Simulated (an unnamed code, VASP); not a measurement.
LuC: VASP beside the unnamed code

```
Lu C
1.0
    -0.00577    5.28570    5.29999
     2.63446    0.00069    2.64642
     2.63469    2.63951    0.00046
Lu C
2 2
Direct
  0.99482 0.98967 0.99586
  0.49484 0.99371 0.99307
  0.12012 0.23932 0.24559
  0.62012 0.24342 0.24280
```

Change from the starting cell: atoms moved at random (sigma 0.15 Å), then relaxed.

Alike in both runs: functional PBE; k mesh 8 × 8 × 8; occupations gaussian, width 0.05 eV; no spin polarisation.

The unnamed code relaxed the structure, and its values are those at the end. VASP's run is a single point on that final structure, the one shown.

|  | VASP | unnamed code |
| --- | --- | --- |
| version | VASP 6.6.1 | unnamed code |
| potentials or method | VASP PAW PBE potentials, release 64 (Lu, C), cutoff 520 eV | scalar-relativistic, plane waves, PAW |
| valence electrons in the cell | 58 | 58 |

```csv
,VASP,unnamed code,unnamed code less VASP
gap on the k mesh at the Fermi level (eV),none,none,-
pressure (GPa),0.8,-0.1,-0.82
rms of the force components (eV/Å),0.007,0.007,+0.0003
```

A gap of «none» marks a metal or a gap that the smearing closes.

Spin-orbit coupling is off throughout.

Cost of the runs:

- unnamed code: 236 s of wall time on 2 threads of an Arm Neoverse V2, started by `dft run input.yaml --threads 2 --pin off --max-ram 2662MiB --backend cpu --events-out ev --progress --plain --runs-dir out`.

Each time is that of a single run on a host shared with other jobs, which can slow it. The unnamed code's time covers its whole relaxation, of 5 steps. The unnamed code was a development build. These times show the scale of the cost.
